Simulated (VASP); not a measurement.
A run of VASP 6.6.1 is set up as follows.

The input INCAR:

```
PREC = Accurate
ENCUT = 600
EDIFF = 1E-6
ISMEAR = 0
SIGMA = 0.2
LREAL = False
LASPH = True
NELM = 120
ALGO = Normal
ISIF = 2
LWAVE = False
LCHARG = False
GGA = PE
NBANDS = 23
GGA_COMPAT = False
```

The input KPOINTS:

```
regular mesh
0
Gamma
  4 4 4
```

POSCAR

```
Si6C
1.0
   -3.2474217012      3.2474217012      3.2428707218
    3.2474217012     -3.2474217012      3.2428707218
    3.2474217012      3.2474217012     -3.2428707218
Si C
6 1
Direct
    0.0000000000      0.7009719581      0.7009719581
    0.0000000000      0.2990280419      0.2990280419
    0.7016745662      0.7016745662      0.0000000000
    0.2983254338      0.2983254338      0.0000000000
    0.7009719581      0.0000000000      0.7009719581
    0.2990280419      0.0000000000      0.2990280419
    0.0000000000      0.0000000000      0.0000000000
```

Potentials or basis: VASP PAW PBE potentials, release 64 (Si, C).

The run is started by

```bash
$ cat potpaw_PBE.64/Si/POTCAR potpaw_PBE.64/C/POTCAR > POTCAR
$ mpirun -np 1 vasp_std > vasp.out
```

(1) Estimate the largest force.

(2) Estimate the band gap on the k mesh.

Results:

(1) 0.031 eV/Å.

(2) zero (bands 14 and 15 overlap by 1.11 eV).

The PBE single point behind this (7 atoms in its input) needed 39 s of wall time on one MPI rank of Intel Xeon 8481C. The host was shared, so the time is rough.
